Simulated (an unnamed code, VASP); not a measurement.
**Two plane-wave programs on ZnO**

The input POSCAR:

```
ZnO
1.0
    0.0000000000      2.3446856420      2.1649221133
    2.3446856420      0.0000000000      2.1649221133
    2.3446856420      2.3446856420      0.0000000000
Zn O
1 1
Direct
    0.0000000000      0.0000000000      0.0000000000
    0.2500000000      0.2500000000      0.2500000000
```

The input INCAR.step1:

```
ALGO = Normal
EDIFF = 1E-5
ENCUT = 660
GGA = PE
GGA_COMPAT = False
ISMEAR = 0
LASPH = True
LCHARG = False
LREAL = False
LWAVE = True
NBANDS = 16
NELM = 120
PREC = Accurate
SIGMA = 0.01
```

The input INCAR.step2:

```
ALGO = Normal
EDIFF = 1E-6
ENCUT = 660
GGA_COMPAT = False
ISIF = 2
ISMEAR = 0
ISTART = 1
LASPH = True
LCHARG = False
LMIXTAU = True
LREAL = False
LWAVE = False
METAGGA = R2SCAN
NBANDS = 16
NELM = 120
PREC = Accurate
SIGMA = 0.01
```

KPOINTS

```
k-points
0
Gamma
  10 10 10
```

Input for the unnamed code:

```yaml
crystal:
  lattice:
    - [0.0, 2.344685642, 2.1649221133]
    - [2.344685642, 0.0, 2.1649221133]
    - [2.344685642, 2.344685642, 0.0]
  atoms:
    - { symbol: Zn, position: [0.0, 0.0, 0.0] }
    - { symbol: O, position: [0.25, 0.25, 0.25] }
kpoints:
  mp_grid: { grid: [10, 10, 10] }
  band_path:
    path:
      - [0.0, 0.0, 0.0]
      - [-0.5, -0.5, 0.0]
      - [-0.375, -0.375, 0.25]
      - [-0.375, 0.0, 0.375]
      - [0.0, 0.0, 0.5]
      - [-0.5, -0.25, 0.25]
    npoints: 1
hamiltonian:
  xc: r2scan
scf:
  occupations: { method: fixed }
  n_extra_bands: 4
output:
  forces: true
  stress: true
  eigenvalues: true
  write_density: true
  write_potential: true
  elf: true
  volumetric_format: npy
```

Change from the starting cell: epitaxial_xy strain +3.0%.

Alike in both runs: task single point; functional r2SCAN; k mesh 10 × 10 × 10; no spin polarisation.

```csv
,VASP,unnamed code
version,VASP 6.6.1,unnamed code
potentials or method,"VASP PAW PBE potentials, release 64 (Zn, O)","plane waves, PAW"
plane-wave cutoff (eV),660,500
occupations,"gaussian, width 0.01 eV",fixed
valence electrons in the cell,18,18
```

The unnamed code gave:

* gap on the k mesh at the Fermi level (eV): 1.01
* pressure (GPa): -1.8
* traceless stress, the component that is largest in VASP (GPa): 1.77

**Question.** What did VASP give for the same quantities?

**Answer.** gap on the k mesh at the Fermi level (eV): 1.01; pressure (GPa): -1.1; traceless stress, the component that is largest in VASP (GPa): 1.65.

VASP's potentials were made for PBE, not for r2SCAN.

How long it took:

|  | unnamed code | VASP |
| --- | --- | --- |
| wall time | 5.1 s | not given |
| run on | 2 threads | 1 core |
| processor | Arm Neoverse V1 | Intel Xeon 8259CL |
| launch command | `dft run input.yaml --threads 2 --pin off --max-ram 2211MiB --backend cpu --events-out ev --progress --plain --runs-dir out` | `mpirun -np 1 vasp_std > vasp.out` |

Each time is that of a single run on a host shared with other jobs, which can slow it. A time includes anything else that the run computed. The unnamed code was a development build. These times show the scale of the cost.
